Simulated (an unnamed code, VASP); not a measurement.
Two plane-wave programs on C

```
C
1.0
    -0.78057    0.84778    3.82050
     0.78057   -0.84778    3.82050
     0.78057    0.84778   -3.82050
C
1
Direct
  0.50000 0.00000 0.50000
```

Alike in both runs: functional PBE; k mesh 12 × 12 × 12; occupations gaussian, width 0.1 eV; no spin polarisation.

The unnamed code relaxed the structure, and its values are those at the end. VASP's run is a single point on that final structure, the one shown.

|  | VASP | unnamed code |
| --- | --- | --- |
| version | VASP 6.6.1 | unnamed code |
| potentials or method | VASP PAW PBE potentials, release 64 (C) | scalar-relativistic, plane waves, PAW |
| plane-wave cutoff (eV) | 600 | 420 |
| valence electrons in the cell | 4 | 4 |

```tsv
	VASP	unnamed code	unnamed code less VASP
gap on the k mesh at the Fermi level (eV)	none	none	-
pressure (GPa)	0.0	0.1	+0.04
```

A gap of «none» marks a metal or a gap that the smearing closes.

The k mesh is coarse, so the values compare programs but aren't converged.

Time and hardware:

- unnamed code: 122 s of wall time on 1 thread of an Arm Neoverse N1, started by `dft run input.yaml --threads 1 --pin off --max-ram 2560MiB --backend cpu --events-out ev --progress --plain --runs-dir out`.

Each run was timed once on a host shared with other jobs, which can slow it. The unnamed code's time covers its whole relaxation, of 41 steps. The unnamed code was a development build. These times show the scale of the cost.
